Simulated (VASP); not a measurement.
# Os (Im-3m) in VASP: further runs, part 2 of 2

VASP 6.6.1. Earlier steps stand in the parts before.

## Step 3: Single point, r2SCAN, non-collinear spin, zero start, spin-orbit coupling

POSCAR

```
Os
1.0
   -1.5356926492      1.5356926492      1.5356926492
    1.5356926492     -1.5356926492      1.5356926492
    1.5356926492      1.5356926492     -1.5356926492
Os
1
Direct
    0.0000000000      0.0000000000      0.0000000000
```

INCAR.step1

```
ALGO = Normal ; EDIFF = 1E-4
ENCUT = 520 ; GGA = PE
GGA_COMPAT = False ; ISMEAR = -1
LASPH = True ; LCHARG = False
LMAXMIX = 4 ; LNONCOLLINEAR = True
LREAL = False ; LSORBIT = True
LWAVE = True ; MAGMOM = 0 0 0
NBANDS = 19 ; NELM = 150
PREC = Accurate ; SIGMA = 0.1
```

INCAR.step2

```
ALGO = Normal ; EDIFF = 1E-6
ENCUT = 520 ; GGA_COMPAT = False
ISIF = 2 ; ISMEAR = -1
ISTART = 1 ; LASPH = True
LCHARG = False ; LMAXMIX = 4
LMIXTAU = True ; LNONCOLLINEAR = True
LORBIT = 11 ; LORBMOM = True
LREAL = False ; LSORBIT = True
LWAVE = False ; MAGMOM = 0 0 0
METAGGA = R2SCAN ; NBANDS = 19
NELM = 150 ; PREC = Accurate
SIGMA = 0.1
```

KPOINTS

```
k-points
0
Gamma
  14 14 14
```

Potentials or basis: VASP PAW PBE potentials, release 64 (Os).

Started as:

```bash
> cat potpaw_PBE.64/Os/POTCAR > POTCAR
> cp INCAR.step1 INCAR
> mpirun -np 1 vasp_ncl > vasp.out
> cp INCAR.step2 INCAR
> mpirun -np 1 vasp_ncl > vasp.out
```

OUTCAR:

```text
EDIFF = 1E-6
   ENCUT = 520
   ISIF = 2
   ISMEAR = -1
   ISTART = 1
   LASPH = True
   LNONCOLLINEAR = True
   LORBIT = 11
   LREAL = False
   LSORBIT = True
   METAGGA = R2SCAN
   NELM = 150
   PREC = Accurate

 ion  position               nearest neighbor table
   1  0.000  0.000  0.000-

  LATTYP: Found a body centered cubic cell.
 ALAT       =     3.0713852984

  Lattice vectors:

 A1 = (  -1.5356926492,   1.5356926492,   1.5356926492)
 A2 = (   1.5356926492,  -1.5356926492,   1.5356926492)
 A3 = (   1.5356926492,   1.5356926492,  -1.5356926492)

Analysis of symmetry for initial positions (statically):
=====================================================================
 Subroutine PRICEL returns:
 Original cell was already a primitive cell.

 Routine SETGRP: Setting up the symmetry group for a
 body centered cubic supercell.

 Subroutine GETGRP returns: Found 48 space group operations
 (whereof 48 operations were pure point group operations)
 out of a pool of 48 trial point group operations.

The static configuration has the point symmetry O_h .

Analysis of symmetry for dynamics (positions and initial velocities):
=====================================================================
 Subroutine PRICEL returns:
 Original cell was already a primitive cell.

 Routine SETGRP: Setting up the symmetry group for a
 body centered cubic supercell.

 Subroutine GETGRP returns: Found 48 space group operations
 (whereof 48 operations were pure point group operations)
 out of a pool of 48 trial point group operations.

The dynamic configuration has the point symmetry O_h .

[... 701 lines left out ...]
  --------------------------------------------------------------------------------------
  -------------------------------------------------------------------------------------
  Total        0.1825252      0.1825252      0.1825252     -0.0000000      0.0000000      0.0000000
  in kB       20.1864766     20.1864766     20.1864766     -0.0000000      0.0000000      0.0000000
  external PRESSURE =      20.1864766 kB  Pullay stress =       0.0000000 kB

 VOLUME and BASIS-vectors are now :
 -----------------------------------------------------------------------------
  energy-cutoff  :      520.00
  volume of cell :       14.49
      direct lattice vectors                 reciprocal lattice vectors
    -1.535692649  1.535692649  1.535692649     0.000000000  0.325585982  0.325585982
     1.535692649 -1.535692649  1.535692649     0.325585982  0.000000000  0.325585982
     1.535692649  1.535692649 -1.535692649     0.325585982  0.325585982  0.000000000

 POSITION                                       TOTAL-FORCE (eV/Angst)
 -----------------------------------------------------------------------------------
      0.00000      0.00000      0.00000        -0.000000     -0.000000      0.000000
 -----------------------------------------------------------------------------------
    total drift:                                0.000000     -0.000000     -0.000000

  FREE ENERGIE OF THE ION-ELECTRON SYSTEM (eV)
  ---------------------------------------------------
  free  energy   TOTEN  =       -52.4537283075 eV

  energy  without entropy=      -52.4154152518  energy(sigma->0) =      -52.43457178

 orbital moment (x)

 # of ion     p       d       tot
 ----------------------------------------
  1         0.000  -0.000  -0.000
 ----------------------------------------
            0.000  -0.000  -0.000

 orbital moment (y)

 # of ion     p       d       tot
 ----------------------------------------
  1         0.000   0.000   0.000
 ----------------------------------------
            0.000   0.000   0.000

 orbital moment (z)

 # of ion     p       d       tot
 ----------------------------------------
  1         0.000   0.000   0.000
 ----------------------------------------
            0.000   0.000   0.000

 Spin-Orbit-Coupling matrix elements

 Ion:    1  E_soc:     -0.7095645
 l=   1
     0.0000000    -0.0395159    -0.0395159
    -0.0395159     0.0000000    -0.0395159
    -0.0395159    -0.0395159     0.0000000
 l=   2
     0.0000000    -0.0102442     0.0000000    -0.0102442    -0.0685006
    -0.0102442     0.0000000    -0.0513755    -0.0102442    -0.0171252
     0.0000000    -0.0513755     0.0000000    -0.0513755     0.0000000
    -0.0102442    -0.0102442    -0.0513755     0.0000000    -0.0171252
    -0.0685006    -0.0171252     0.0000000    -0.0171252     0.0000000
 l=   3
     0.0000000     0.0000000     0.0000000     0.0000000     0.0000000     0.0000000     0.0000000
     0.0000000     0.0000000     0.0000000     0.0000000     0.0000000     0.0000000     0.0000000
     0.0000000     0.0000000     0.0000000     0.0000000     0.0000000     0.0000000     0.0000000
     0.0000000     0.0000000     0.0000000     0.0000000     0.0000000     0.0000000     0.0000000
     0.0000000     0.0000000     0.0000000     0.0000000     0.0000000     0.0000000     0.0000000
     0.0000000     0.0000000     0.0000000     0.0000000     0.0000000     0.0000000     0.0000000
     0.0000000     0.0000000     0.0000000     0.0000000     0.0000000     0.0000000     0.0000000

 total charge

# of ion       s       p       d       tot
------------------------------------------
    1        0.630   0.718   6.011   7.358

 magnetization (x)

# of ion       s       p       d       tot
------------------------------------------
    1        0.000  -0.000   0.000   0.000

 magnetization (y)

# of ion       s       p       d       tot
------------------------------------------
    1        0.000  -0.000  -0.000  -0.000

 magnetization (z)

# of ion       s       p       d       tot
------------------------------------------
    1        0.000  -0.000   0.000   0.000
```

OUTCAR.step1:

```text
EDIFF = 1E-4
   ENCUT = 520
   GGA = PE
   ISMEAR = -1
   LASPH = True
   LNONCOLLINEAR = True
   LREAL = False
   LSORBIT = True
[... 787 lines left out ...]
     0.0000000     0.0000000     0.0000000     0.0000000     0.0000000     0.0000000     0.0000000
     0.0000000     0.0000000     0.0000000     0.0000000     0.0000000     0.0000000     0.0000000
     0.0000000     0.0000000     0.0000000     0.0000000     0.0000000     0.0000000     0.0000000
     0.0000000     0.0000000     0.0000000     0.0000000     0.0000000     0.0000000     0.0000000
     0.0000000     0.0000000     0.0000000     0.0000000     0.0000000     0.0000000     0.0000000

=======================================================================

 ========================================================
```

Wall time 3.1 min (1 thread of Intel Xeon 8481C, shared host); peak memory 0.21 GiB.

Results:

```yaml
Free_energy: -52.4537 eV
Pressure: 2.0 GPa
Net_moment: 0.00 μB per cell
Valence_electrons_inside_the_program's_atomic_spheres: Os 7.36
```

Moments on the atoms (μB; x, y, z):
```
Os  0.00 0.00 0.00
```

Caveat: the PAW data sets were made with another functional, which shifts forces and pressure a little.

## Step 4: Single point, r2SCAN (14.49 Å³/atom)

POSCAR is that of step 3.

INCAR.step1

```
ALGO = Normal
EDIFF = 1E-4
ENCUT = 520
GGA = PE
ISMEAR = -1
LASPH = T
LCHARG = F
LREAL = F
LWAVE = T
NBANDS = 10
NELM = 80
PREC = Accurate
SIGMA = 0.1
```

INCAR.step2

```
ALGO = Normal
EDIFF = 1E-7
ENCUT = 520
ISIF = 2
ISMEAR = -1
ISTART = 1
LASPH = T
LCHARG = F
LMIXTAU = T
LREAL = F
LWAVE = F
METAGGA = R2SCAN
NBANDS = 10
NELM = 80
PREC = Accurate
SIGMA = 0.1
```

KPOINTS

```
k-points
0
Gamma
  16 16 16
```

Potentials or basis: VASP PAW PBE potentials, release 64 (Os).

Started as:

```bash
> cat potpaw_PBE.64/Os/POTCAR > POTCAR
> cp INCAR.step1 INCAR
> mpirun -np 1 vasp_std > vasp.out
> cp INCAR.step2 INCAR
> mpirun -np 1 vasp_std > vasp.out
```

OUTCAR:

```text
EDIFF = 1E-7
   ENCUT = 520
   ISIF = 2
   ISMEAR = -1
   ISTART = 1
   LASPH = T
   LREAL = F
   METAGGA = R2SCAN
   NELM = 80
   PREC = Accurate

 ion  position               nearest neighbor table
   1  0.000  0.000  0.000-

  LATTYP: Found a body centered cubic cell.
 ALAT       =     3.0713852984

  Lattice vectors:

 A1 = (  -1.5356926492,   1.5356926492,   1.5356926492)
 A2 = (   1.5356926492,  -1.5356926492,   1.5356926492)
 A3 = (   1.5356926492,   1.5356926492,  -1.5356926492)

Analysis of symmetry for initial positions (statically):
=====================================================================
 Subroutine PRICEL returns:
 Original cell was already a primitive cell.

 Routine SETGRP: Setting up the symmetry group for a
 body centered cubic supercell.

 Subroutine GETGRP returns: Found 48 space group operations
 (whereof 48 operations were pure point group operations)
 out of a pool of 48 trial point group operations.

The static configuration has the point symmetry O_h .

Analysis of symmetry for dynamics (positions and initial velocities):
=====================================================================
 Subroutine PRICEL returns:
 Original cell was already a primitive cell.

 Routine SETGRP: Setting up the symmetry group for a
 body centered cubic supercell.

 Subroutine GETGRP returns: Found 48 space group operations
 (whereof 48 operations were pure point group operations)
 out of a pool of 48 trial point group operations.

The dynamic configuration has the point symmetry O_h .

 Subroutine INISYM returns: Found 48 space group operations
 (whereof 48 operations are pure point group operations),
 and found     1 'primitive' translations

----------------------------------------------------------------------------------------

[... 106 lines left out ...]
   EFERMI_NEDOS =   21; number of points for ismear=-14 and -15
   IALGO  =     38    algorithm
   IMIX   =      4    mixing-type and parameters
     AMIX     =   0.40;   BMIX     =  1.00
     AMIX_MAG =   1.60;   BMIX_MAG =  1.00
  volume/ion in A,a.u.               =      14.49        97.76
  Fermi-wavevector in a.u.,A,eV,Ry     =   1.343117  2.538123 24.544412  1.803963
  Thomas-Fermi vector in A             =   2.471217
   LORBIT       =      0    0 simple, 1 ext, 2 COOP (PROOUT), +10 PAW based schemes
   METAGGA = R2SCAN    functional components
   LHFCALC =     F    Hartree Fock is set to
   AEXX    =    0.0000 exact exchange contribution
   IVDW    =     0    specifies the selected vdW correction
   LEPSILON=     F    determine dielectric tensor
   LRPA    =     F    only Hartree local field effects (RPA)
 non-spin polarized calculation
  energy-cutoff  :      520.00
  volume of cell :       14.49
 maximum number of plane-waves:       402
   NGX =  9   NGY =  9   NGZ =  9

 number of electron       8.0000001 magnetization

 Free energy of the ion-electron system (eV)
  ---------------------------------------------------
  ext. energy  EPLUGINS =         0.00000000
  ---------------------------------------------------
  free energy    TOTEN  =       -52.09394788 eV

  energy without entropy =      -52.04752227  energy(sigma->0) =      -52.07073507

 E-fermi :   9.0722     XC(G=0): -15.1491

 val. band max:        9.0692853618   @ k =   0.1875   0.1250   0.1250
 cond. band min:       9.0757616192   @ k =  -0.3750  -0.3750   0.0625
 fundamental gap:      0.0064762574
 Fermi energy:         9.0722084831

 k-point     1 :       0.0000    0.0000    0.0000
  band No.  band energies     occupation
      1      -2.3665      2.00000
      2       5.5150      2.00000
      3       5.5150      2.00000
      4       5.5150      2.00000
      5       9.0263      1.22579
      6       9.0263      1.22579
      7      26.0872      0.00000
      8      26.0872      0.00000
      9      26.0872      0.00000
     10      38.4344      0.00000
[... 287 lines left out ...]
 k-point    24 :       0.2500    0.1875    0.0000
  band No.  band energies     occupation
      1       1.9670      2.00000
      2       3.9357      2.00000
      3       4.8564      2.00000
      4       8.3620      1.99835
      5       9.7160      0.00319
      6      12.1003      0.00000
      7      21.4572      0.00000
      8      24.5490      0.00000
      9      27.1974      0.00000
     10      31.4456      0.00000

 [... further k-points ...]
[... 5 lines left out ...]
  --------------------------------------------------------------------------------------
  -------------------------------------------------------------------------------------
  Total        0.1186373      0.1186373      0.1186373     -0.0000000     -0.0000000     -0.0000000
  in kB       13.1207545     13.1207545     13.1207545     -0.0000000     -0.0000000     -0.0000000
  external PRESSURE =      13.1207545 kB  Pullay stress =       0.0000000 kB

 VOLUME and BASIS-vectors are now :
 -----------------------------------------------------------------------------
  energy-cutoff  :      520.00
  volume of cell :       14.49
      direct lattice vectors                 reciprocal lattice vectors
    -1.535692649  1.535692649  1.535692649     0.000000000  0.325585982  0.325585982
     1.535692649 -1.535692649  1.535692649     0.325585982  0.000000000  0.325585982
     1.535692649  1.535692649 -1.535692649     0.325585982  0.325585982  0.000000000

 POSITION                                       TOTAL-FORCE (eV/Angst)
 -----------------------------------------------------------------------------------
      0.00000      0.00000      0.00000        -0.000000     -0.000000      0.000000
 -----------------------------------------------------------------------------------
    total drift:                                0.000000     -0.000000      0.000000

  FREE ENERGIE OF THE ION-ELECTRON SYSTEM (eV)
  ---------------------------------------------------
  free  energy   TOTEN  =       -52.0939478758 eV

  energy  without entropy=      -52.0475222701  energy(sigma->0) =      -52.07073507
```

OUTCAR.step1:

```text
EDIFF = 1E-4
   ENCUT = 520
   GGA = PE
   ISMEAR = -1
   LASPH = T
   LREAL = F
[... 525 lines left out ...]

 POSITION                                       TOTAL-FORCE (eV/Angst)
 -----------------------------------------------------------------------------------
      0.00000      0.00000      0.00000         0.000000      0.000000      0.000000
 -----------------------------------------------------------------------------------
    total drift:                                0.000000      0.000000      0.000000

  FREE ENERGIE OF THE ION-ELECTRON SYSTEM (eV)
  ---------------------------------------------------
  free  energy   TOTEN  =       -10.3753676542 eV

  energy  without entropy=      -10.3256047667  energy(sigma->0) =      -10.35048621
```

OSZICAR.step1:

```text
N       E                     dE             d eps       ncg     rms          rms(c)
DAV:   1     0.372156324571E+02    0.37216E+02   -0.42043E+03  2964   0.744E+02
DAV:   2    -0.985285992425E+01   -0.47068E+02   -0.44645E+02  2986   0.200E+02
DAV:   3    -0.109884015079E+02   -0.11355E+01   -0.11252E+01  3356   0.284E+01
DAV:   4    -0.109915830966E+02   -0.31816E-02   -0.31812E-02  3182   0.171E+00
DAV:   5    -0.109915942149E+02   -0.11118E-04   -0.11118E-04  3258   0.914E-02    0.165E+01
DAV:   6    -0.105161802507E+02    0.47541E+00   -0.53350E-01  3422   0.568E+00    0.780E+00
DAV:   7    -0.103789995438E+02    0.13718E+00   -0.39472E-01  3594   0.462E+00    0.634E-01
DAV:   8    -0.103768639430E+02    0.21356E-02   -0.16243E-03  3042   0.348E-01    0.452E-01
DAV:   9    -0.103753666982E+02    0.14972E-02   -0.10720E-03  3172   0.346E-01    0.173E-02
DAV:  10    -0.103753676542E+02   -0.95598E-06   -0.11657E-05  1628   0.259E-02
   1 F= -.10375368E+02 E0= -.10350486E+02  d E =-.497629E-01
```

Run time: 33 s. Hardware: 1 thread of Intel Xeon 8481C, shared host; peak memory 0.14 GiB.

Results:

- Free energy: -52.0939 eV
- Pressure: 1.3 GPa
- Band gap on the k mesh: zero (bands 4 and 5 overlap by 4.57 eV)

Levels at points of the mesh, in eV from the Fermi level:
```csv
k point,band 1,band 2,band 3,band 4,band 5,band 6,band 7,band 8
"(0.00, 0.00, 0.00)",-11.44,-3.56,-3.56,-3.56,-0.05,-0.05,17.01,17.01
"(0.50, 0.00, 0.00)",-8.10,-5.71,-0.30,-0.21,0.62,3.26,9.40,13.07
"(0.50, 0.50, 0.50)",-7.65,-7.65,2.41,2.41,2.41,8.23,8.23,8.23
```

Caveat: the PAW data sets were made with another functional, which shifts forces and pressure a little; spin-orbit coupling is left out, which moves the levels of the heavy elements.

## Step 5: Single point, r2SCAN (15.65 Å³/atom)

This run uses another cell than the first one, of 15.65 Å³/atom.

POSCAR

```
Os
1.0
   -1.5755984950      1.5755984950      1.5755984950
    1.5755984950     -1.5755984950      1.5755984950
    1.5755984950      1.5755984950     -1.5755984950
Os
1
Direct
    0.0000000000      0.0000000000      0.0000000000
```

INCAR.step1

```
ALGO     = Normal         # electronic algorithm
EDIFF    = 1E-4           # SCF threshold, eV
ENCUT    = 520            # plane-wave cutoff, eV
GGA      = PE             # functional
ISMEAR   = -1             # smearing method
LASPH    = True           # aspherical terms in the spheres
LCHARG   = False          # write CHGCAR
LREAL    = False          # projectors in reciprocal space
LWAVE    = True           # write WAVECAR
NBANDS   = 10             # bands
NELM     = 60             # most SCF steps
PREC     = Accurate       # precision mode
SIGMA    = 0.1            # smearing width, eV
```

INCAR.step2

```
ALGO     = Normal         # electronic algorithm
EDIFF    = 1E-6           # SCF threshold, eV
ENCUT    = 520            # plane-wave cutoff, eV
ISIF     = 2              # what is computed and relaxed
ISMEAR   = -1             # smearing method
ISTART   = 1            
LASPH    = True           # aspherical terms in the spheres
LCHARG   = True           # write CHGCAR
LELF     = True           # ELF
LMIXTAU  = True         
LREAL    = False          # projectors in reciprocal space
LVHAR    = True         
LWAVE    = False          # write WAVECAR
METAGGA  = R2SCAN         # meta-GGA
NBANDS   = 10             # bands
NELM     = 60             # most SCF steps
PREC     = Accurate       # precision mode
SIGMA    = 0.1            # smearing width, eV
```

KPOINTS is that of step 4.

Started as:

```bash
> cat potpaw_PBE.64/Os/POTCAR > POTCAR
> cp INCAR.step1 INCAR
> mpirun -np 1 vasp_std > vasp.out
> cp INCAR.step2 INCAR
> mpirun -np 1 vasp_std > vasp.out
```

It took 32 s on 1 thread of Intel Xeon 8481C, shared host; peak memory 0.15 GiB.

It converged, with:

| Quantity | Value |
| --- | --- |
| Free energy | -52.0063 eV |
| Pressure | -23.7 GPa |
| Band gap on the k mesh | zero (bands 4 and 5 overlap by 3.98 eV) |

Levels at points of the mesh, in eV from the Fermi level:
```
           k point  band 2  band 3  band 4  band 5  band 6  band 7
(0.00, 0.00, 0.00)   -3.19   -3.19   -3.19   -0.02   -0.02   16.95
(0.50, 0.00, 0.00)   -5.11   -0.24   -0.20    0.53    2.85    8.41
(0.50, 0.50, 0.50)   -6.81    2.12    2.12    2.12    7.85    7.85
```

Caveat: the cell stands under tension; the PAW data sets were made with another functional, which shifts forces and pressure a little; spin-orbit coupling is left out, which moves the levels of the heavy elements.

## Step 6: Summary

```csv
spin,cell,k mesh,gap on the mesh (eV),pressure (GPa)
off,"a = 2.660 Å, angles 109.5°, 1 atom",24 × 24 × 24,none,1.1
"non-collinear, zero start, SOC","a = 2.660 Å, angles 109.5°, 1 atom",14 × 14 × 14,-,2.0
off,"a = 2.660 Å, angles 109.5°, 1 atom",16 × 16 × 16,none,1.3
off,"a = 2.729 Å, angles 109.5°, 1 atom",16 × 16 × 16,none,-23.7
```

Alike in all rows: task single point; level r2SCAN; potentials or basis VASP PAW PBE potentials, release 64 (Os); cutoff (eV) 520; smearing fermi-dirac 0.1 eV.

Caveats: the PAW data sets were made with another functional, which shifts forces and pressure a little; spin-orbit coupling is left out, which moves the levels of the heavy elements (at least some runs); the cell stands under tension (at least some runs).

Total energies depend on the potentials used, so only differences within one code and one set of settings carry meaning.
